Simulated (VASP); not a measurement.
SrCl: single point with PBE

The system is SrCl.

```xyz
2
Lattice="3.8833 0.0000 0.0000 0.0000 3.8833 0.0000 0.0000 0.0000 3.8833" Properties=species:S:1:pos:R:3 pbc="T T T"
Sr    0.0000    0.0000    0.0000
Cl    1.9416    1.9416    1.9416
```

The cell was generated, and may not be a known phase.

```yaml
Program: VASP 6.6.1
Task: single point
Functional: PBE
Potentials_or_basis: VASP PAW PBE potentials, release 64 (Sr_sv, Cl)
Cutoff: 520 eV
k_mesh: 14 × 14 × 14
Occupations: gaussian, width 0.1 eV
Spin: no spin polarisation
```

| Property | Result |
| --- | --- |
| Pressure | 0.0 GPa |
| Band gap on the k mesh | zero (an odd number of electrons rules out a gap without spin polarisation) |

Levels at points of the mesh, in eV from the Fermi level:
```
           k point  band 4  band 5  band 6  band 7  band 8  band 9  band 10  band 11  band 12  band 13
(0.00, 0.00, 0.00)  -19.33  -18.06   -5.74   -5.74   -5.74   -1.89    -0.66    -0.66     3.64     3.64
(0.50, 0.00, 0.00)  -19.30  -17.67   -7.44   -5.81   -5.81    0.29     1.30     1.53     3.38     3.38
(0.50, 0.50, 0.00)  -19.28  -17.81   -6.73   -6.73   -5.54   -0.84     0.35     1.92     1.92     4.92
(0.50, 0.50, 0.50)  -19.53  -17.67   -6.96   -6.96   -6.96    2.65     2.65     2.65     2.87     2.87
```

Run time: 33 s on 1 thread of Intel(R) Xeon(R) 6975P-C (Granite Rapids), on a shared host, peak memory 0.24 GiB.

Caveat: an odd number of electrons without spin polarisation forces a metal; a magnetic or distorted state may lie lower.
